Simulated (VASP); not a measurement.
# PdF (Fm-3m) in VASP: notebook

PdF is run at these levels: PBE; tasks: relaxation of cell and atoms, single point.

Program: VASP 6.6.1. These are calculated values, not measurements. Logs are shortened: lines on timing, memory, paths and dates and some standing lists are left out, and cuts for length are marked.

## 1. The cell of the first run

Symmetry: Fm-3m, No. 225, cubic system. The conventional cell has a = 4.622 Å, b = 4.622 Å, c = 4.622 Å, α = 90.00°, β = 90.00°, γ = 90.00°. Within 3.1 Å of Pd (site symmetry m-3m) lie 6 F at 2.31 Å. F (site symmetry m-3m) has 6 Pd at 2.31 Å within 3.1 Å.

## 2. Relaxation of cell and atoms, PBE, target pressure 5 GPa, at which the enthalpy is minimised

INCAR reads:

```
PREC = Accurate
ENCUT = 600
EDIFF = 1E-7
ISMEAR = -1
SIGMA = 0.1
LREAL = False
LASPH = True
NELM = 120
ALGO = Normal
ISIF = 3
LWAVE = False
LCHARG = False
GGA = PE
IBRION = 2
NSW = 80
EDIFFG = -0.03
PSTRESS = 50.0
GGA_COMPAT = False
NELMIN = 4
```

KPOINTS reads:

```
regular mesh
0
Gamma
  12 12 12
```

POSCAR reads:

```
PdF
1.0
    0.0000000000      2.3110227800      2.3110227800
    2.3110227800      0.0000000000      2.3110227800
    2.3110227800      2.3110227800      0.0000000000
Pd F
1 1
Direct
    0.0000000000      0.0000000000      0.0000000000
    0.5000000000      0.5000000000      0.5000000000
```

Potentials or basis: VASP PAW PBE potentials, release 64 (Pd, F).

On the command line:

```bash
cat potpaw_PBE.64/Pd/POTCAR potpaw_PBE.64/F/POTCAR > POTCAR
mpirun -np 1 vasp_std > vasp.out
```

OUTCAR:

```text
PREC = Accurate
   ENCUT = 600
   EDIFF = 1E-7
   ISMEAR = -1
   LREAL = False
   LASPH = True
   NELM = 120
   ISIF = 3
   GGA = PE
   IBRION = 2
   NSW = 80
   EDIFFG = -0.03
   PSTRESS = 50.0
   NELMIN = 4

 ion  position               nearest neighbor table
   1  0.000  0.000  0.000-   2 2.31   2 2.31   2 2.31   2 2.31   2 2.31   2 2.31
   2  0.500  0.500  0.500-   1 2.31   1 2.31   1 2.31   1 2.31   1 2.31   1 2.31

  LATTYP: Found a face centered cubic cell.
 ALAT       =     4.6220455600

  Lattice vectors:

 A1 = (   0.0000000000,   2.3110227800,   2.3110227800)
 A2 = (   2.3110227800,   0.0000000000,   2.3110227800)
 A3 = (   2.3110227800,   2.3110227800,   0.0000000000)

Analysis of symmetry for initial positions (statically):
=====================================================================
 Subroutine PRICEL returns:
 Original cell was already a primitive cell.

 Routine SETGRP: Setting up the symmetry group for a
 face centered cubic supercell.

 Subroutine GETGRP returns: Found 48 space group operations
 (whereof 48 operations were pure point group operations)
 out of a pool of 48 trial point group operations.

The static configuration has the point symmetry O_h .

Analysis of symmetry for dynamics (positions and initial velocities):
=====================================================================
 Subroutine PRICEL returns:
 Original cell was already a primitive cell.

 Routine SETGRP: Setting up the symmetry group for a
 face centered cubic supercell.

 Subroutine GETGRP returns: Found 48 space group operations
 (whereof 48 operations were pure point group operations)
 out of a pool of 48 trial point group operations.

The dynamic configuration has the point symmetry O_h .

 Subroutine INISYM returns: Found 48 space group operations
 (whereof 48 operations are pure point group operations),
 and found     1 'primitive' translations

----------------------------------------------------------------------------------------

                                     Primitive cell

  volume of cell :      24.6855

  direct lattice vectors                    reciprocal lattice vectors
     0.000000000  2.311022780  2.311022780    -0.216354423  0.216354423  0.216354423
     2.311022780  0.000000000  2.311022780     0.216354423 -0.216354423  0.216354423
[... 100 lines left out ...]
   ISMEAR =    -1;   SIGMA  =   0.10  broadening in eV -4-tet -1-fermi 0-gaus
   EFERMI_NEDOS =   21; number of points for ismear=-14 and -15
   IALGO  =     38    algorithm
   IMIX   =      4    mixing-type and parameters
     AMIX     =   0.40;   BMIX     =  1.00
     AMIX_MAG =   1.60;   BMIX_MAG =  1.00
  volume/ion in A,a.u.               =      12.34        83.29
  Fermi-wavevector in a.u.,A,eV,Ry     =   1.445696  2.731969 28.436670  2.090036
  Thomas-Fermi vector in A             =   2.563848
   LORBIT       =      0    0 simple, 1 ext, 2 COOP (PROOUT), +10 PAW based schemes
   GGA     = PE    functional components
   LHFCALC =     F    Hartree Fock is set to
   AEXX    =    0.0000 exact exchange contribution
   IVDW    =     0    specifies the selected vdW correction
   LEPSILON=     F    determine dielectric tensor
   LRPA    =     F    only Hartree local field effects (RPA)
 conjugate gradient relaxation of ions
 non-spin polarized calculation
  energy-cutoff  :      600.00
  volume of cell :       24.69
 maximum number of plane-waves:       869
 NGX is ok and might be reduce to    28

--------------------------------------- Ionic step        1  -------------------------------------------

 number of electron      17.0000003 magnetization

 Free energy of the ion-electron system (eV)
  ---------------------------------------------------
  ext. energy  EPLUGINS =         0.00000000
  ---------------------------------------------------
  free energy    TOTEN  =        -7.42550532 eV

  energy without entropy =       -7.35325648  energy(sigma->0) =       -7.38938090

------------------------ aborting loop because EDIFF is reached ----------------------------------------

  FORCE on cell =-STRESS in cart. coord.  units (eV):
  Direction    XX          YY          ZZ          XY          YZ          ZX
  --------------------------------------------------------------------------------------
  -------------------------------------------------------------------------------------
  Total        2.5534919      2.5534919      2.5534919     -0.0000000      0.0000000      0.0000000
  in kB      165.7304831    165.7304831    165.7304831     -0.0000000      0.0000000      0.0000000
  external PRESSURE =     115.7304831 kB  Pullay stress =      50.0000000 kB
[... 63 lines left out ...]
--------------------------------------- Ionic step        3  -------------------------------------------

 number of electron      16.9999992 magnetization

 Free energy of the ion-electron system (eV)
  ---------------------------------------------------
  ext. energy  EPLUGINS =         0.00000000
  ---------------------------------------------------
  free energy    TOTEN  =        -7.56916599 eV

  energy without entropy =       -7.48505231  energy(sigma->0) =       -7.52710915

 E-fermi :   5.4388     XC(G=0): -11.3973

 val. band max:        5.4118326801   @ k =  -0.2500   0.0833   0.0000
 cond. band min:       5.4392099531   @ k =   0.5000   0.3333   0.1667
 fundamental gap:      0.0273772731
 Fermi energy:         5.4388104623

 k-point     1 :       0.0000    0.0000    0.0000
  band No.  band energies     occupation
      1     -18.5757      2.00000
      2       0.4632      2.00000
      3       0.4632      2.00000
      4       0.4632      2.00000
      5       3.7582      2.00000
      6       3.7582      2.00000
      7       3.7582      2.00000
      8       4.2093      1.99999
      9       4.2093      1.99999
     10       4.3535      1.99996
     11      19.9876      0.00000
     12      24.3081      0.00000
[... 331 lines left out ...]
 k-point    24 :      -0.4167    0.1667    0.0000
  band No.  band energies     occupation
      1     -18.3530      2.00000
      2      -1.3880      2.00000
      3      -0.5698      2.00000
      4      -0.5572      2.00000
      5       4.3479      1.99996
      6       4.4838      1.99986
      7       4.6274      1.99940
      8       5.2281      1.78324
      9       5.7766      0.06601
     10      10.7535      0.00000
     11      11.9656      0.00000
     12      16.7425      0.00000

 [... further k-points ...]

------------------------ aborting loop because EDIFF is reached ----------------------------------------

  FORCE on cell =-STRESS in cart. coord.  units (eV):
  Direction    XX          YY          ZZ          XY          YZ          ZX
  --------------------------------------------------------------------------------------
  -------------------------------------------------------------------------------------
  Total        0.8429035      0.8429035      0.8429035      0.0000000     -0.0000000      0.0000000
  in kB       50.1705415     50.1705415     50.1705415      0.0000000     -0.0000000      0.0000000
  external PRESSURE =       0.1705415 kB  Pullay stress =      50.0000000 kB
[... 21 lines left out ...]
  energy  without entropy=       -7.4850523080  energy(sigma->0) =       -7.52710915

  enthalpy is  TOTEN    =        -6.7291277514 eV   P V=        0.8400382404

 reached required accuracy - stopping structural energy minimisation
```

CONTCAR:

```text
PdF
   1.00000000000000
    -0.0000000000000000    2.3786828771026300    2.3786828771026300
     2.3786828771026300    0.0000000000000000    2.3786828771026300
     2.3786828771026300    2.3786828771026300    0.0000000000000000
  Pd              F
     1     1
Direct
     0.0000000000000000    0.0000000000000000    0.0000000000000000
     0.5000000000000000    0.5000000000000000    0.5000000000000000

  0.00000000E+00  0.00000000E+00  0.00000000E+00
  0.00000000E+00  0.00000000E+00  0.00000000E+00
```

Wall time 37 s (1 thread of Intel Xeon 8481C, shared host); peak memory 0.18 GiB.

Results:

| Quantity | Value |
| --- | --- |
| Free energy | -7.5692 eV |
| Relaxed volume | 13.46 Å³/atom |
| Relaxed cell | a = 3.364 Å, b = 3.364 Å, c = 3.364 Å, α = 60.00°, β = 60.00°, γ = 60.00° |
| Space group after relaxing (to 0.1 Å) | Fm-3m (No. 225) |
| Energy change on relaxing (the run minimises the enthalpy) | -71.8 meV/atom |
| Ionic steps | 3 |
| Pressure after relaxing | 5.0 GPa |
| Band gap on the k mesh | zero (an odd number of electrons rules out a gap without spin polarisation) |

Step by step:
```
step  energy change (eV)  largest force (eV/Å)  pressure (GPa)  volume (Å³)
   1              0.0000                0.0000           16.57        24.69
   2             -0.1643                0.0000            1.21        28.01
   3             -0.1437                0.0000            5.02        26.92
```

Final structure:
```
CELL_PARAMETERS angstrom
0.00000 2.37868 2.37868
2.37868 0.00000 2.37868
2.37868 2.37868 0.00000
ATOMIC_POSITIONS crystal
Pd 0.00000 0.00000 0.00000
F 0.50000 0.50000 0.50000
```

Levels at points of the mesh, in eV from the Fermi level:
| k point | band 6 | band 7 | band 8 | band 9 | band 10 | band 11 | band 12 |
| --- | --- | --- | --- | --- | --- | --- | --- |
| (0.00, 0.00, 0.00) | -1.68 | -1.68 | -1.23 | -1.23 | -1.09 | 14.55 | 18.87 |
| (0.50, 0.00, 0.00) | -0.83 | -0.83 | 0.39 | 0.39 | 4.38 | 6.28 | 13.30 |
| (0.50, 0.50, 0.00) | -1.20 | -0.76 | -0.42 | -0.42 | 5.88 | 6.65 | 12.84 |

Caveat: the cell is relaxed towards a set pressure, so the run minimises the enthalpy, not the energy; an odd number of electrons without spin polarisation forces a metal; a magnetic or distorted state may lie lower.

## 3. Single point, PBE

This run uses another cell than the first one, of 13.51 Å³/atom.

INCAR reads:

```
SYSTEM = PdF
PREC = Accurate
ENCUT = 600
EDIFF = 1E-6
ISMEAR = -1
SIGMA = 0.1
LREAL = .FALSE.
LASPH = .TRUE.
NELM = 120
ALGO = Normal
ISIF = 2
LWAVE = .FALSE.
LCHARG = .TRUE.
GGA = PE
LELF = .TRUE.
LVHAR = .TRUE.
NBANDS = 16
GGA_COMPAT = .FALSE.
```

KPOINTS reads:

```
Automatic mesh
0
G
  12 12 12
  0 0 0
```

POSCAR reads:

```
PdF
1.0
    0.0000000000      2.3815690841      2.3815690841
    2.3815690841      0.0000000000      2.3815690841
    2.3815690841      2.3815690841      0.0000000000
Pd F
1 1
Direct
    0.0000000000      0.0000000000      0.0000000000
    0.5000000000      0.5000000000      0.5000000000
```

Potentials or basis: VASP PAW PBE potentials, release 64 (Pd, F).

On the command line:

```bash
cat potpaw_PBE.64/Pd/POTCAR potpaw_PBE.64/F/POTCAR > POTCAR
mpirun -np 1 vasp_std > vasp.out
```

Wall time 51 s (1 thread of Intel Xeon 8481C, shared host); peak memory 0.18 GiB.

Results (log left out):

```
Free energy            : -7.5770 eV
Pressure               : 4.6 GPa
Band gap on the k mesh : zero (an odd number of electrons rules out a gap without spin polarisation)
```

Levels at points of the mesh, in eV from the Fermi level:
| k point | band 5 | band 6 | band 7 | band 8 | band 9 | band 10 | band 11 | band 12 | band 13 | band 14 |
| --- | --- | --- | --- | --- | --- | --- | --- | --- | --- | --- |
| (0.00, 0.00, 0.00) | -1.67 | -1.67 | -1.67 | -1.22 | -1.22 | -1.08 | 14.55 | 18.84 | 18.84 | 18.84 |
| (0.50, 0.00, 0.00) | -1.00 | -0.82 | -0.82 | 0.38 | 0.38 | 4.38 | 6.26 | 13.28 | 13.28 | 19.47 |
| (0.50, 0.50, 0.00) | -2.59 | -1.19 | -0.76 | -0.42 | -0.42 | 5.86 | 6.64 | 12.82 | 12.82 | 13.43 |

Caveat: the cell stands under pressure; an odd number of electrons without spin polarisation forces a metal; a magnetic or distorted state may lie lower.

The gap in the log of VASP goes by the Fermi energy; the results here count the filled bands.